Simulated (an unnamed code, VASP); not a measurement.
# One calculation of Ba2TeAs, two programs

File INCAR:

```
SYSTEM = Ba2TeAs
PREC = Accurate
ENCUT = 600
EDIFF = 1E-6
ISMEAR = 0
SIGMA = 0.1
LREAL = .FALSE.
LASPH = .TRUE.
NELM = 60
ALGO = Normal
ISIF = 3
LWAVE = .FALSE.
LCHARG = .FALSE.
GGA = PE
IBRION = 2
NSW = 90
EDIFFG = -0.04
```

KPOINTS

```
regular mesh
0
G
  6 6 2
  0 0 0
```

Contents of POSCAR:

```
Ba2TeAs
1.0
    5.1766423300      0.0000000000      0.0000000000
   -2.5883211700      4.4831037700      0.0000000000
    0.0000000000      0.0000000000      8.4291144200
Ba Te As
2 1 1
Direct
    0.0000000000      0.0000000000      0.3637072900
    0.3333333300      0.6666666700      0.9189998200
    0.3333333300      0.6666666700      0.5281501900
    0.0000000000      0.0000000000      0.0000000000
```

Input for the unnamed code:

```yaml
crystal:
  lattice:
    - [5.17664233, 0.0, 0.0]
    - [-2.58832117, 4.48310377, 0.0]
    - [0.0, 0.0, 8.42911442]
  atoms:
    - { symbol: Ba, position: [0.0, 0.0, 0.36370729] }
    - { symbol: Ba, position: [0.33333333, 0.66666667, 0.91899982] }
    - { symbol: Te, position: [0.33333333, 0.66666667, 0.52815019] }
    - { symbol: As, position: [0.0, 0.0, 0.0] }
basis:
  ecutwfc: 420
kpoints:
  mp_grid: { grid: [6, 6, 2] }
hamiltonian:
  xc: pbe
scf:
  occupations: { method: gaussian, width: 0.1 }
  lower_state_search: "off"
output:
  forces: true
  stress: true
  eigenvalues: true
relax:
  adjacent_minimum: "off"
  f_tol: 0.04
  max_steps: 70
  cell: { stress_tol: 0.4 }
```

Alike in both runs: task relaxation of cell and atoms; functional PBE; k mesh 6 × 6 × 2; occupations gaussian, width 0.1 eV; no spin polarisation.

```csv
,VASP,unnamed code
version,VASP 6.6.1,unnamed code
potentials or method,"VASP PAW PBE potentials, release 64 (Ba_sv, Te, As), cutoff 600 eV","scalar-relativistic, plane waves, PAW"
valence electrons in the cell,31,51
```

The unnamed code gave:

| Quantity | Value |
| --- | --- |
| gap on the k mesh at the Fermi level, each at its own relaxed structure (eV) | none |
| relaxed volume (Å³/atom) | 50.74 |
| relaxed cell length with the largest relative difference (Å) | 6.824 |

What did VASP give for the same quantities?

gap on the k mesh at the Fermi level, each at its own relaxed structure (eV): none; relaxed volume (Å³/atom): 50.88; relaxed cell length with the largest relative difference (Å): 6.843.

A gap of «none» marks a metal or a gap that the smearing closes. VASP's potentials hold 31 valence electrons a cell and the unnamed code's 51, so a difference there can come from the potentials and not from the codes.

The k mesh is coarse, so the values compare programs but aren't converged. Spin-orbit coupling is off throughout.

How long it took:

- unnamed code: 249 s of wall time on 1 thread of an Intel Xeon at 2.5 GHz (Skylake/Cascade Lake), started by `dft run input.yaml --threads 1 --pin off --max-ram 2560MiB --backend cpu --events-out ev --progress --plain --runs-dir out`.

Each run was timed once on a host shared with other jobs, which can slow it. The unnamed code's time covers its whole relaxation, of 11 steps. The unnamed code was a development build.
